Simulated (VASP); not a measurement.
Input of a VASP 6.6.1 run:

File INCAR:

```
SYSTEM = Sc
PREC     = Accurate       ! precision mode
ENCUT    = 500            ! plane-wave cutoff, eV
EDIFF    = 1E-6           ! SCF threshold, eV
ISMEAR   = 0              ! smearing method
SIGMA    = 0.1            ! smearing width, eV
LREAL    = .FALSE.        ! projectors in reciprocal space
LASPH    = .TRUE.         ! aspherical terms in the spheres
NELM     = 120            ! most SCF steps
ALGO     = Normal         ! electronic algorithm
ISIF     = 2              ! what is computed and relaxed
LWAVE    = .FALSE.        ! write WAVECAR
LCHARG   = .FALSE.        ! write CHGCAR
GGA      = PS             ! functional
NBANDS   = 12             ! bands
GGA_COMPAT= .FALSE.
```

Contents of KPOINTS:

```
regular mesh
0
G
  12 12 12
  0 0 0
```

The input POSCAR:

```
Sc
1.0
    3.0534023601      0.0000000000      0.0000000000
   -1.5267011801      2.6443240118      0.0000000000
    1.5267011801      0.8814413373      2.7086531095
Sc
1
Direct
    0.0000000000      0.0000000000      0.0000000000
```

Potentials or basis: VASP PAW PBE potentials, release 64 (Sc_sv).

The run is started by

```sh
$ cat potpaw_PBE.64/Sc_sv/POTCAR > POTCAR
$ mpirun -np 1 vasp_std > vasp.out
```

Q: What does it give for the pressure?

A: 4.9 GPa.

Q: Estimate the band gap on the k mesh.

A: Zero (an odd number of electrons rules out a gap without spin polarisation).

Stress tensor (GPa, compression positive):
```
7.33 0.00 0.00
0.00 7.33 0.00
0.00 0.00 0.01
```

Caveat: the stress differs along the axes, from 0 to 7 GPa; the PAW data sets were made with another functional, which shifts forces and pressure a little.

Time and hardware: the PBEsol single point behind this took 21 s of wall time on one MPI rank of Intel Xeon 8481C. The host was shared, so the time is rough.
